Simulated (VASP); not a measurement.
Input of a VASP 6.6.1 run:

Contents of POSCAR:

```
AlN
1.0
   -4.6600455781      2.6904785690     -4.9785739316
    4.6600455781      2.6904785690     -4.9785739316
    0.0000000000     -5.3809571379     -4.9785739316
Al N
18 18
Direct
    0.0558205582      0.0558205582      0.3891538916
    0.3891538916      0.0558205582      0.0558205582
    0.7224872249      0.3891538916      0.3891538916
    0.3891538916      0.7224872249      0.3891538916
    0.0558205582      0.3891538916      0.0558205582
    0.7224872249      0.0558205582      0.7224872249
    0.3891538916      0.3891538916      0.7224872249
    0.7224872249      0.7224872249      0.0558205582
    0.0558205582      0.7224872249      0.7224872249
    0.1113761138      0.7780427804      0.1113761138
    0.4447094471      0.7780427804      0.7780427804
    0.7780427804      0.1113761138      0.1113761138
    0.4447094471      0.4447094471      0.1113761138
    0.1113761138      0.1113761138      0.7780427804
    0.7780427804      0.7780427804      0.4447094471
    0.4447094471      0.1113761138      0.4447094471
    0.7780427804      0.4447094471      0.7780427804
    0.1113761138      0.4447094471      0.4447094471
    0.9286238862      0.9286238862      0.2619572196
    0.2619572196      0.9286238862      0.9286238862
    0.5952905529      0.2619572196      0.2619572196
    0.2619572196      0.5952905529      0.2619572196
    0.9286238862      0.2619572196      0.9286238862
    0.5952905529      0.9286238862      0.5952905529
    0.2619572196      0.2619572196      0.5952905529
    0.5952905529      0.5952905529      0.9286238862
    0.9286238862      0.5952905529      0.5952905529
    0.3175127751      0.9841794418      0.3175127751
    0.6508461084      0.9841794418      0.9841794418
    0.9841794418      0.3175127751      0.3175127751
    0.6508461084      0.6508461084      0.3175127751
    0.3175127751      0.3175127751      0.9841794418
    0.9841794418      0.9841794418      0.6508461084
    0.6508461084      0.3175127751      0.6508461084
    0.9841794418      0.6508461084      0.9841794418
    0.3175127751      0.6508461084      0.6508461084
```

Contents of INCAR.step1:

```
PREC = Accurate
ENCUT = 520
ISMEAR = 0
SIGMA = 0.01
LREAL = Auto
LASPH = True
NELM = 60
NBANDS = 96
GGA = PE
ALGO = Normal
EDIFF = 1E-4
LWAVE = True
LCHARG = False
```

Contents of INCAR.step2:

```
PREC = Accurate
ENCUT = 520
EDIFF = 1E-6
ISMEAR = 0
SIGMA = 0.01
LREAL = Auto
LASPH = True
NELM = 60
ALGO = Normal
ISIF = 2
LWAVE = False
LCHARG = False
METAGGA = R2SCAN
LMIXTAU = True
NBANDS = 96
ISTART = 1
```

KPOINTS

```
Automatic mesh
0
Gamma
  2 2 2
  0.5 0.5 0.5
```

Potentials or basis: VASP PAW PBE potentials, release 64 (Al, N).

Command:

```sh
$ cat potpaw_PBE.64/Al/POTCAR potpaw_PBE.64/N/POTCAR > POTCAR
$ cp INCAR.step1 INCAR
$ mpirun -np 1 vasp_std > vasp.out
$ cp INCAR.step2 INCAR
$ mpirun -np 1 vasp_std > vasp.out
```

Problem. What does it give for the pressure?

Solution. -0.4 GPa.

Problem. Estimate the band gap on the k mesh.

Solution. 5.95 eV.

Forces in eV/Å, atoms in the order of the input:
```
Al   0.000  0.000 -0.002
Al   0.000  0.000 -0.002
Al   0.000  0.000 -0.002
Al   0.000  0.000 -0.002
Al   0.000  0.000 -0.002
Al   0.000  0.000 -0.002
Al   0.000  0.000 -0.002
Al   0.000  0.000 -0.002
Al   0.000  0.000 -0.002
Al   0.000  0.000 -0.002
Al   0.000  0.000 -0.002
Al   0.000  0.000 -0.002
Al   0.000  0.000 -0.002
Al   0.000  0.000 -0.002
Al   0.000  0.000 -0.002
Al   0.000  0.000 -0.002
Al   0.000  0.000 -0.002
Al   0.000  0.000 -0.002
N    0.000  0.000  0.001
N    0.000  0.000  0.001
N    0.000  0.000  0.001
N    0.000  0.000  0.001
N    0.000  0.000  0.001
N    0.000  0.000  0.001
N    0.000  0.000  0.001
N    0.000  0.000  0.001
N    0.000  0.000  0.001
N    0.000  0.000  0.002
N    0.000  0.000  0.002
N    0.000  0.000  0.002
N    0.000  0.000  0.002
N    0.000  0.000  0.002
N    0.000  0.000  0.002
N    0.000  0.000  0.002
N    0.000  0.000  0.002
N    0.000  0.000  0.002
```

Caveat: the PAW data sets were made with another functional, which shifts forces and pressure a little; a shifted mesh leaves out Γ, where band edges can lie. A k mesh can miss the band edges.

A run of the r2SCAN single point behind this (36 atoms in its input) took 4.9 min of wall time on one MPI rank of Intel Xeon 6975P-C (Granite Rapids). The host was shared, so the time is rough.
